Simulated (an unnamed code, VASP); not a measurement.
## GaN in VASP and in the unnamed code

File POSCAR:

```
GaN
1.0
    0.0000000000      2.0056198632      2.2279142925
    2.0056198632      0.0000000000      2.2279142925
    2.0056198632      2.0056198632      0.0000000000
Ga N
1 1
Direct
    0.0000000000      0.0000000000      0.0000000000
    0.5000000000      0.5000000000      0.5000000000
```

INCAR.step1

```
  PREC = Accurate
  ENCUT = 660
  ISMEAR = 0
  SIGMA = 0.01
  LREAL = False
  LASPH = True
  NELM = 120
  NBANDS = 16
  GGA = PE
  ALGO = Normal
  EDIFF = 1E-5
  LWAVE = True
  LCHARG = False
  GGA_COMPAT = False
```

INCAR.step2

```
  PREC = Accurate
  ENCUT = 660
  EDIFF = 1E-6
  ISMEAR = 0
  SIGMA = 0.01
  LREAL = False
  LASPH = True
  NELM = 120
  ALGO = Normal
  ISIF = 2
  LWAVE = False
  LCHARG = False
  METAGGA = R2SCAN
  LMIXTAU = True
  NBANDS = 16
  ISTART = 1
  GGA_COMPAT = False
```

File KPOINTS:

```
Automatic mesh
0
Gamma
  10 10 10
```

Input for the unnamed code:

```yaml
crystal:
  lattice:
    - [0.0, 2.0056198632, 2.2279142925]
    - [2.0056198632, 0.0, 2.2279142925]
    - [2.0056198632, 2.0056198632, 0.0]
  atoms:
    - { symbol: Ga, position: [0.0, 0.0, 0.0] }
    - { symbol: "N", position: [0.5, 0.5, 0.5] }
kpoints:
  mp_grid: { grid: [10, 10, 10] }
  band_path:
    path:
      - [0.0, 0.0, 0.0]
      - [0.5, 0.0, 0.5]
      - [0.625, 0.25, 0.625]
      - [0.375, 0.375, 0.75]
      - [0.5, 0.5, 0.5]
      - [0.5, 0.25, 0.75]
      - [0.1875, 0.1875, 0.375]
    npoints: 1
hamiltonian:
  xc: r2scan
scf:
  occupations: { method: fixed }
  n_extra_bands: 4
output:
  forces: true
  stress: true
  eigenvalues: true
```

Change from the starting cell: epitaxial_xy strain -4.9%.

Alike in both runs: task single point; functional r2SCAN; k mesh 10 × 10 × 10; no spin polarisation.

|  | VASP | unnamed code |
| --- | --- | --- |
| version | VASP 6.6.1 | unnamed code |
| potentials or method | VASP PAW PBE potentials, release 64 (Ga_d, N) | plane waves, PAW |
| plane-wave cutoff (eV) | 660 | 500 |
| occupations | gaussian, width 0.01 eV | fixed |
| valence electrons in the cell | 18 | 18 |

|  | VASP | unnamed code | unnamed code less VASP |
| --- | --- | --- | --- |
| gap on the k mesh at the Fermi level (eV) | 1.00 | 1.03 | +0.033 |
| pressure (GPa) | 18.6 | 17.1 | -1.53 |
| traceless stress, the component that is largest in VASP (GPa) | -17.98 | -17.05 | +0.925 |

VASP's potentials were made for PBE, not for r2SCAN.

Time and hardware:

- unnamed code: 1.6 s of wall time on 4 threads (processor not recorded), started by `dft run input.yaml --threads 4 --pin off --max-ram 3686MiB --backend cpu --events-out ev --progress --plain --runs-dir out`.

Each run was timed once on a shared host, so it is rough. A time includes anything else that the run computed. The unnamed code was a development build.
